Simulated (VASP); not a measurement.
Here is a VASP 6.6.1 calculation.

File INCAR:

```
PREC = Accurate ; ENCUT = 600
EDIFF = 1E-6 ; ISMEAR = 0
SIGMA = 0.15 ; LREAL = False
LASPH = True ; NELM = 120
ALGO = Normal ; ISIF = 2
LWAVE = False ; LCHARG = True
GGA = PE ; LELF = True
LVHAR = True ; NBANDS = 21
GGA_COMPAT = False
```

KPOINTS

```
Automatic mesh
0
Gamma
  5 5 3
```

POSCAR

```
BeCdO2
1.0
    2.8762333765      0.0000000000      0.0000000000
   -1.4381166883      2.4908911713      0.0000000000
    0.0000000000      0.0000000000      5.5619748421
Be Cd O
1 1 2
Direct
    0.3333333333      0.6666666667      0.0000000000
    0.3333333333      0.6666666667      0.5000000000
    0.6666666667      0.3333333333      0.2018961596
    0.6666666667      0.3333333333      0.7981038404
```

Potentials or basis: VASP PAW PBE potentials, release 64 (Be, Cd, O).

The run is started by

```bash
$ cat potpaw_PBE.64/Be/POTCAR potpaw_PBE.64/Cd/POTCAR potpaw_PBE.64/O/POTCAR > POTCAR
$ mpirun -np 1 vasp_std > vasp.out
```

Problem. Estimate the largest force.

Solution. 0.109 eV/Å.

Problem. Estimate the pressure.

Solution. 1.1 GPa.

Problem. What does it give for the band gap on the k mesh?

Solution. 0.03 eV (least direct gap 0.50 eV).

Stress tensor (GPa, compression positive):
```
0.96 0.00 0.00
0.00 0.96 0.00
0.00 0.00 1.44
```

Caveat: the k points lie up to 0.50 Å⁻¹ apart; the smearing spreads over this small gap; semilocal functionals underestimate gaps, and a narrow one can read as zero. A k mesh can miss the band edges.

Cost: the PBE single point behind this (4 atoms in its input) needed 13 s on one MPI rank of Intel Xeon (Emerald Rapids). The host was shared, so the time is rough.
